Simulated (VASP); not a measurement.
# SnO2 (Cm) in VASP: single point with PBE

Aim: the single point of SnO2 with PBE.

Everything below comes from runs of VASP 6.6.1. Logs are shortened: lines on timing, memory, paths and dates and some standing lists are left out, and cuts for length are marked.

**1. The cell of the first run**

Symmetry: Cm, No. 8, monoclinic system. The conventional cell has a = 11.077 Å, b = 6.395 Å, c = 6.395 Å, α = 90.00°, β = 125.26°, γ = 90.00°. Sn (site symmetry m) has 6 O at 1.94 to 2.32 Å within 2.6 Å. Sn (site symmetry m) has 6 O at 2.13 Å within 2.8 Å. Within 2.8 Å of Sn (site symmetry 1) lie 6 O at 2.13 Å. Within 2.8 Å of O (site symmetry 1) lie 3 Sn at 2.13 to 2.32 Å and 3 O at 2.79 Å. O (site symmetry m) has 3 Sn at 2.13 Å and 3 O at 2.79 Å within 2.8 Å. O (site symmetry m) has 3 Sn at 2.13 to 2.16 Å and 3 O at 2.79 Å within 2.8 Å. Within 2.8 Å of O (site symmetry m) lie 3 Sn at 2.12 to 2.13 Å and 3 O at 2.79 Å. Within 2.8 Å of O (site symmetry m) lie 3 Sn at 2.13 Å and 3 O at 2.79 Å.

**2. Single point, PBE (atom 1 (Sn) moved by -0.178 Å along [1 0 0] and +0.178 Å along [0 0 1])**

File INCAR:

```
SYSTEM = SnO2
  PREC = Accurate
  ENCUT = 520
  EDIFF = 1E-7
  ISMEAR = 0
  SIGMA = 0.05
  LREAL = .False.
  LASPH = .True.
  NELM = 80
  ALGO = Normal
  ISIF = 2
  LWAVE = .False.
  LCHARG = .True.
  GGA = PE
  LELF = .True.
  LVHAR = .True.
  NBANDS = 64
```

File KPOINTS:

```
Automatic mesh
0
Gamma
  6 6 6
  0 0 0
```

File POSCAR:

```
SnO2
1.0
    0.0000000000      4.5220682583      4.5220682583
    4.5220682583      0.0000000000      4.5220682583
    4.5220682583      4.5220682583      0.0000000000
Sn O
4 8
Direct
    0.1643625195      0.1250000000      0.5856374805
    0.6250000000      0.1250000000      0.1250000000
    0.1250000000      0.6250000000      0.1250000000
    0.1250000000      0.1250000000      0.1250000000
    0.8910551956      0.8910551956      0.8910551956
    0.8910551956      0.3268344131      0.8910551956
    0.8910551956      0.8910551956      0.3268344131
    0.3268344131      0.8910551956      0.8910551956
    0.9231655869      0.3589448044      0.3589448044
    0.3589448044      0.3589448044      0.9231655869
    0.3589448044      0.9231655869      0.3589448044
    0.3589448044      0.3589448044      0.3589448044
```

Potentials or basis: VASP PAW PBE potentials, release 64 (Sn_d, O).

The run is started by

```
$ cat potpaw_PBE.64/Sn_d/POTCAR potpaw_PBE.64/O/POTCAR > POTCAR
$ mpirun -np 1 vasp_std > vasp.out
```

OUTCAR:

```text
SYSTEM = SnO2
   PREC = Accurate
   ENCUT = 520
   EDIFF = 1E-7
   ISMEAR = 0
   LREAL = .False.
   LASPH = .True.
   NELM = 80
   ISIF = 2
   GGA = PE

 ion  position               nearest neighbor table
   1  0.164  0.125  0.586-  11 1.94  12 1.94   9 2.12   8 2.16   6 2.32   5 2.32   2 2.95   3 3.08
                             4 3.08   4 3.33   3 3.33   2 3.45
   2  0.625  0.125  0.125-   6 2.13   7 2.13  10 2.13  11 2.13   5 2.13  12 2.13   1 2.95   4 3.20
                             3 3.20   3 3.20   4 3.20   1 3.45
   3  0.125  0.625  0.125-   7 2.13   8 2.13   9 2.13  10 2.13   5 2.13  12 2.13   1 3.08   4 3.20
                             2 3.20   4 3.20   2 3.20   1 3.33
   4  0.125  0.125  0.125-   6 2.13   7 2.13   8 2.13   9 2.13  10 2.13  11 2.13   1 3.08   2 3.20
                             3 3.20   3 3.20   2 3.20   1 3.33
   5  0.891  0.891  0.891-   2 2.13   3 2.13   1 2.32
   6  0.891  0.327  0.891-   2 2.13   4 2.13   1 2.32
   7  0.891  0.891  0.327-   2 2.13   3 2.13   4 2.13
   8  0.327  0.891  0.891-   3 2.13   4 2.13   1 2.16
   9  0.923  0.359  0.359-   1 2.12   3 2.13   4 2.13
  10  0.359  0.359  0.923-   2 2.13   3 2.13   4 2.13
  11  0.359  0.923  0.359-   1 1.94   2 2.13   4 2.13
  12  0.359  0.359  0.359-   1 1.94   2 2.13   3 2.13

  LATTYP: Found a face centered cubic cell.
 ALAT       =     9.0441365166

  Lattice vectors:

 A1 = (   0.0000000000,   4.5220682583,   4.5220682583)
 A2 = (   4.5220682583,   0.0000000000,   4.5220682583)
 A3 = (   4.5220682583,   4.5220682583,   0.0000000000)

Analysis of symmetry for initial positions (statically):
=====================================================================
 Subroutine PRICEL returns:
 Original cell was already a primitive cell.

 Routine SETGRP: Setting up the symmetry group for a
 face centered cubic supercell.

 Subroutine GETGRP returns: Found  2 space group operations
 (whereof  2 operations were pure point group operations)
 out of a pool of 48 trial point group operations.

The static configuration has the point symmetry C_1h.

Analysis of symmetry for dynamics (positions and initial velocities):
=====================================================================
 Subroutine PRICEL returns:
 Original cell was already a primitive cell.

 Routine SETGRP: Setting up the symmetry group for a
 face centered cubic supercell.

 Subroutine GETGRP returns: Found  2 space group operations
 (whereof  2 operations were pure point group operations)
 out of a pool of 48 trial point group operations.

The dynamic configuration has the point symmetry C_1h.

 Subroutine INISYM returns: Found  2 space group operations
 (whereof  2 operations are pure point group operations),
 and found     1 'primitive' translations

----------------------------------------------------------------------------------------

                                     Primitive cell

  volume of cell :     184.9445

  direct lattice vectors                    reciprocal lattice vectors
     0.000000000  4.522068258  4.522068258    -0.110568875  0.110568875  0.110568875
     4.522068258  0.000000000  4.522068258     0.110568875 -0.110568875  0.110568875
     4.522068258  4.522068258  0.000000000     0.110568875  0.110568875 -0.110568875

  length of vectors
     6.395170261  6.395170261  6.395170261     0.191510909  0.191510909  0.191510909

  position of ions in fractional coordinates (direct lattice)
     0.164362520  0.125000000  0.585637480
     0.625000000  0.125000000  0.125000000
     0.125000000  0.625000000  0.125000000
     0.125000000  0.125000000  0.125000000
     0.891055196  0.891055196  0.891055196
     0.891055196  0.326834413  0.891055196
     0.891055196  0.891055196  0.326834413
     0.326834413  0.891055196  0.891055196
     0.923165587  0.358944804  0.358944804
     0.358944804  0.358944804  0.923165587
     0.358944804  0.923165587  0.358944804
     0.358944804  0.358944804  0.358944804

  ion indices of the primitive-cell ions
   primitive index   ion index
                 1           1
                 2           2
                 3           3
                 4           4
                 5           5
                 6           6
                 7           7
                 8           8
                 9           9
                10          10
                11          11
                12          12

----------------------------------------------------------------------------------------

 KPOINTS: Automatic mesh

Automatic generation of k-mesh.
 Grid dimensions read from file:
 generate k-points for:    6    6    6

 Generating k-lattice:

  Cartesian coordinates                     Fractional coordinates (reciprocal lattice)
    -0.018428146  0.018428146  0.018428146     0.166666667  0.000000000  0.000000000
     0.018428146 -0.018428146  0.018428146     0.000000000  0.166666667  0.000000000
     0.018428146  0.018428146 -0.018428146     0.000000000  0.000000000  0.166666667

  Length of vectors
     0.031918485  0.031918485  0.031918485

  Shift w.r.t. Gamma in fractional coordinates (k-lattice)
     0.000000000  0.000000000  0.000000000

 Subroutine IBZKPT returns following result:
 ===========================================

 Found     68 irreducible k-points:

 Following reciprocal coordinates:
            Coordinates               Weight
  0.000000  0.000000  0.000000      1.000000
  0.166667  0.000000  0.000000      2.000000
  0.000000  0.166667  0.000000      4.000000
  0.000000  0.000000  0.166667      2.000000
  0.333333  0.000000  0.000000      2.000000
  0.000000  0.333333  0.000000      4.000000
[... 16 lines left out ...]
  0.166667  0.166667 -0.333333      4.000000
  0.500000  0.333333  0.500000      4.000000
 [... further k-points ...]
   k-points           NKPTS =     68   k-points in BZ     NKDIM =     68   number of bands    NBANDS=     64
   number of dos      NEDOS =    301   number of ions     NIONS =     12
   total plane-waves  NPLWV = 110592
   dimension x,y,z NGX =    48 NGY =   48 NGZ =   48
   dimension x,y,z NGXF=    96 NGYF=   96 NGZF=   96
   ions per type =               4   8
   NGX,Y,Z   is equivalent  to a cutoff of  12.48, 12.48, 12.48 a.u.
   NGXF,Y,Z  is equivalent  to a cutoff of  24.96, 24.96, 24.96 a.u.
 SYSTEM =  SnO2
   PREC   = accura    normal or accurate (medium, high low for compatibility)
   ISTART =      0    job   : 0-new  1-cont  2-samecut
   ICHARG =      2    charge: 1-file 2-atom 10-const
   ISPIN  =      1    spin polarized calculation?
   LNONCOLLINEAR =      F non collinear calculations
   LSORBIT =      F    spin-orbit coupling
   LASPH  =      T    aspherical Exc in radial PAW
   ENCUT  =  520.0 eV  38.22 Ry    6.18 a.u.  11.89 11.89 11.89*2*pi/ulx,y,z
   NELM   =     80;   NELMIN=  2; NELMDL= -5     # of ELM steps
   EDIFF  = 0.1E-06   stopping-criterion for ELM
   LREAL  =      F    real-space projection
   EDIFFG = 0.1E-05   stopping-criterion for IOM
   NSW    =      0    number of steps for IOM
   IBRION =     -1    ionic relax: 0-MD 1-quasi-New 2-CG
   NFREE  =      0    steps in history (QN), initial steepest desc. (CG)
   ISIF   =      2    stress and relaxation
   ISYM   =      2    0-nonsym 1-usesym 2-fastsym
   POTIM  = 0.5000    time-step for ionic-motion
   TEBEG  =    0.0;   TEEND  =   0.0 temperature during run
   PSTRESS=    0.0 pullay stress
   NELECT =     104.0000    total number of electrons
   NUPDOWN=      -1.0000    fix difference up-down
   EMIN   =  10.00;   EMAX   =-10.00  energy-range for DOS
   EFERMI =   0.00;   METHOD = LEGACY
   ISMEAR =     0;   SIGMA  =   0.05  broadening in eV -4-tet -1-fermi 0-gaus
   EFERMI_NEDOS =   21; number of points for ismear=-14 and -15
   IALGO  =     38    algorithm
   IMIX   =      4    mixing-type and parameters
     AMIX     =   0.40;   BMIX     =  1.00
     AMIX_MAG =   1.60;   BMIX_MAG =  1.00
  volume/ion in A,a.u.               =      15.41       104.01
  Fermi-wavevector in a.u.,A,eV,Ry     =   1.351260  2.553511 24.842916  1.825903
  Thomas-Fermi vector in A             =   2.478696
   LORBIT       =      0    0 simple, 1 ext, 2 COOP (PROOUT), +10 PAW based schemes
   GGA     = PE    functional components
   LHFCALC =     F    Hartree Fock is set to
   AEXX    =    0.0000 exact exchange contribution
   IVDW    =     0    specifies the selected vdW correction
   LEPSILON=     F    determine dielectric tensor
   LRPA    =     F    only Hartree local field effects (RPA)
 non-spin polarized calculation
 Gauss-broadening in eV      SIGMA  =   0.05
  energy-cutoff  :      520.00
  volume of cell :      184.94
 maximum number of plane-waves:      5004
   NGX = 23   NGY = 23   NGZ = 23

 number of electron     103.9999985 magnetization

 Free energy of the ion-electron system (eV)
  ---------------------------------------------------
  ext. energy  EPLUGINS =         0.00000000
  ---------------------------------------------------
  free energy    TOTEN  =       -71.48738613 eV

  energy without entropy =      -71.48738613  energy(sigma->0) =      -71.48738613

 E-fermi :   3.3088     XC(G=0):  -9.5549

 val. band max:        3.0167917457   @ k =   0.0000   0.0000   0.0000
 cond. band min:       4.3155056211   @ k =   0.0000   0.0000   0.0000
 fundamental gap:      1.2987138754
 Fermi energy:         3.3087660391

 k-point     1 :       0.0000    0.0000    0.0000
  band No.  band energies     occupation
      1     -18.3614      2.00000
      2     -18.1934      2.00000
      3     -18.0690      2.00000
      4     -17.6002      2.00000
      5     -17.4084      2.00000
      6     -17.3975      2.00000
[... 56 lines left out ...]
     63      13.3367      0.00000
     64      13.8589      0.00000

 k-point     2 :       0.1667    0.0000    0.0000
  band No.  band energies     occupation
      1     -18.3353      2.00000
      2     -18.1744      2.00000
      3     -18.0415      2.00000
      4     -17.5827      2.00000
      5     -17.4145      2.00000
      6     -17.4132      2.00000
[... 1530 lines left out ...]
     63      12.3069      0.00000
     64      12.7492      0.00000

 [... further k-points ...]

------------------------ aborting loop because EDIFF is reached ----------------------------------------

  FORCE on cell =-STRESS in cart. coord.  units (eV):
  Direction    XX          YY          ZZ          XY          YZ          ZX
  --------------------------------------------------------------------------------------
  -------------------------------------------------------------------------------------
  Total        4.0273314      0.6470232      4.0273314      0.1628041     -0.1628041      0.0797793
  in kB       34.8888465      5.6051738     34.8888465      1.4103750     -1.4103745      0.6911294
  external PRESSURE =      25.1276223 kB  Pullay stress =       0.0000000 kB

 VOLUME and BASIS-vectors are now :
 -----------------------------------------------------------------------------
  energy-cutoff  :      520.00
  volume of cell :      184.94
      direct lattice vectors                 reciprocal lattice vectors
     0.000000000  4.522068258  4.522068258    -0.110568875  0.110568875  0.110568875
     4.522068258  0.000000000  4.522068258     0.110568875 -0.110568875  0.110568875
     4.522068258  4.522068258  0.000000000     0.110568875  0.110568875 -0.110568875

 POSITION                                       TOTAL-FORCE (eV/Angst)
 -----------------------------------------------------------------------------------
      3.21355      3.39155      1.30852         4.971487      1.636386     -4.971487
      1.13052      3.39155      3.39155        -2.113367      0.006608      2.113367
      3.39155      1.13052      3.39155         0.166284     -1.553287      0.486873
      1.13052      1.13052      1.13052        -0.486873     -1.553287     -0.166284
      8.05882      8.05882      8.05882        -0.085059      0.187421      0.327206
      5.50738      8.05882      5.50738        -0.327206      0.187421      0.085059
      5.50738      5.50738      8.05882         0.147447      0.288935     -0.147447
      8.05882      5.50738      5.50738        -0.205064      0.081325      0.205064
      3.24635      5.79779      5.79779        -0.140652      0.202674      0.140652
      5.79779      5.79779      3.24635         0.060590      0.231526     -0.060590
      5.79779      3.24635      5.79779        -1.992078      0.142139     -0.004491
      3.24635      3.24635      3.24635         0.004491      0.142139      1.992078
 -----------------------------------------------------------------------------------
    total drift:                               -0.000215     -0.000015      0.000220

  FREE ENERGIE OF THE ION-ELECTRON SYSTEM (eV)
  ---------------------------------------------------
  free  energy   TOTEN  =       -71.4873861279 eV

  energy  without entropy=      -71.4873861279  energy(sigma->0) =      -71.48738613
```

Run time: 12 min. Hardware: 1 thread of Oxide Virtual Turin-like, shared host; peak memory 0.66 GiB.

Results:

```yaml
Free_energy: -71.4874 eV
Pressure: 2.5 GPa
Largest_force: 7.219 eV/Å
Band_gap_on_the_k_mesh: 1.30 eV
```

Forces on the atoms (eV/Å):
```
Sn   4.971  1.636 -4.971
Sn  -2.113  0.007  2.113
Sn   0.166 -1.553  0.487
Sn  -0.487 -1.553 -0.166
O   -0.085  0.187  0.327
O   -0.327  0.187  0.085
O    0.147  0.289 -0.147
O   -0.205  0.081  0.205
O   -0.141  0.203  0.141
O    0.061  0.232 -0.061
O   -1.992  0.142 -0.004
O    0.004  0.142  1.992
```

Levels at points of the mesh, in eV from the valence-band top:
```csv
k point,band 49,band 50,band 51,band 52,band 53,band 54,band 55,band 56
"(0.00, 0.00, 0.00)",-0.76,-0.43,-0.23,0.00,1.30,4.72,4.74,4.75
"(0.50, 0.00, 0.00)",-0.85,-0.68,-0.39,-0.06,2.93,4.50,5.05,5.08
"(0.00, 0.50, 0.00)",-0.78,-0.56,-0.45,-0.20,2.90,4.55,5.05,5.07
"(0.00, 0.00, 0.50)",-0.91,-0.71,-0.32,-0.05,2.96,4.46,5.06,5.09
"(0.50, 0.50, 0.00)",-0.89,-0.85,-0.29,-0.20,3.85,3.88,5.21,5.24
"(0.50, 0.00, 0.50)",-0.90,-0.82,-0.46,-0.05,3.80,3.91,5.23,5.25
```

Caveat: the cell differs from its parent crystal (atom 1 (Sn) moved by -0.178 Å along [1 0 0] and +0.178 Å along [0 0 1]); spin-orbit coupling is left out, which moves the levels of the heavy elements; forces of over 1 eV/Å act on the atoms, so gaps and moduli don't describe the material at rest. A k mesh can miss the band edges.
